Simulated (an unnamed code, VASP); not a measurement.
MoW14: VASP beside the unnamed code

```xyz
15
Lattice="6.3200 0.0000 0.0000 0.0000 6.3200 0.0000 0.0000 0.0000 6.3200" Properties=species:S:1:pos:R:3 pbc="T T T"
Mo   -1.5677    1.5677   -1.5677
W     3.1605    0.0015   -0.0015
W    -0.0015    3.1595   -0.0015
W    -0.0015    0.0015    3.1605
W     1.5667    1.5676    1.5667
W     3.1612    3.1588    0.0000
W     3.1612    0.0000    3.1612
W     4.7510    1.5690    1.5695
W     0.0000    3.1588    3.1612
W     1.5687    4.7513    1.5687
W     1.5695    1.5690    4.7510
W     3.1618    3.1582    3.1618
W     4.7524    4.7533    1.5667
W     1.5667    4.7533    4.7524
W     4.7510    4.7505    4.7510
```

Alike in both runs: functional PBEsol; k mesh 3 × 3 × 3; occupations gaussian, width 0.1 eV; no spin polarisation.

The unnamed code relaxed the structure, and its values are those at the end. VASP's run is a single point on that final structure, the one shown.

|  | VASP | unnamed code |
| --- | --- | --- |
| version | VASP 6.6.1 | unnamed code |
| potentials or method | VASP PAW PBE potentials, release 64 (Mo_sv, W_sv) | scalar-relativistic, plane waves, PAW |
| plane-wave cutoff (eV) | 520 | 420 |
| valence electrons in the cell | 210 | 210 |

```tsv
	VASP	unnamed code	unnamed code less VASP
rms of the force components (eV/Å)	0.010	0.007	-0.0028
```

VASP's potentials were made for PBE, not for PBEsol, and the unnamed code warns of the same on its side. With one functional, cell and mesh, what is left measures potentials, basis and numerics.

Neither program's run includes spin-orbit coupling.

Time and hardware:

|  | VASP | unnamed code |
| --- | --- | --- |
| wall time | not given | 16 s |
| run on | 1 core | 4 threads |
| processor | Intel Xeon Platinum 8375C (Ice Lake) | Arm Neoverse V1 |
| launch command | `mpirun -np 1 vasp_std > vasp.out` | `dft run input.yaml --threads 4 --pin off --max-ram 10240MiB --backend cpu --events-out ev --progress --plain --runs-dir out` |

Each run was timed once on a host shared with other jobs, which can slow it. The unnamed code's time covers its whole relaxation, of 3 steps. The unnamed code was a development build. These times show the scale of the cost.
